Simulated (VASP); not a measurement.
Wanted: the native input for a VASP 6.6.1 run.

```
Task                   : single point
Functional             : RPBE
Potentials or basis    : VASP PAW PBE potentials, release 64 (Ca_sv, F)
Cutoff                 : 600 eV
k mesh                 : 7 × 7 × 9
Occupations            : fermi-dirac, width 0.05 eV
Spin                   : no spin polarisation
Dipole correction      : no
Further INCAR settings : ALGO = Normal; EDIFF = 1e-06; NBANDS = 19
```

The structure of CaF2 lies in POSCAR:

```
CaF2
1.0
    3.7495730000      0.0000000000      0.0000000000
    0.0000000000      3.7495730000      0.0000000000
    0.0000000000      0.0000000000      3.0228940000
Ca F
1 2
Direct
    0.0000000000      0.0000000000      0.5000000000
    0.5000000000      0.0000000000      0.0000000000
    0.0000000000      0.5000000000      0.0000000000
```

One way to write it, as run:

INCAR

```
SYSTEM = CaF2
PREC = Accurate ; ENCUT = 600
EDIFF = 1E-6 ; ISMEAR = -1
SIGMA = 0.05 ; LREAL = .False.
LASPH = .True. ; NELM = 120
ALGO = Normal ; ISIF = 2
LWAVE = .False. ; LCHARG = .True.
GGA = RP ; LELF = .True.
LVHAR = .True. ; NBANDS = 19
GGA_COMPAT = .False.
```

KPOINTS

```
regular mesh
0
Gamma
  7 7 9
  0 0 0
```

Potentials or basis: VASP PAW PBE potentials, release 64 (Ca_sv, F).

Launch:

```bash
$ cat potpaw_PBE.64/Ca_sv/POTCAR potpaw_PBE.64/F/POTCAR > POTCAR
$ mpirun -np 1 vasp_std > vasp.out
```

It gave:

```
Pressure               : 3.8 GPa
Band gap on the k mesh : 5.37 eV, indirect (least direct gap 5.89 eV)
```

Caveat: the PAW data sets were made with another functional, which shifts forces and pressure a little.

It took 49 s on 1 thread of Intel Xeon 8259CL (shared host), peak memory 0.19 GiB.
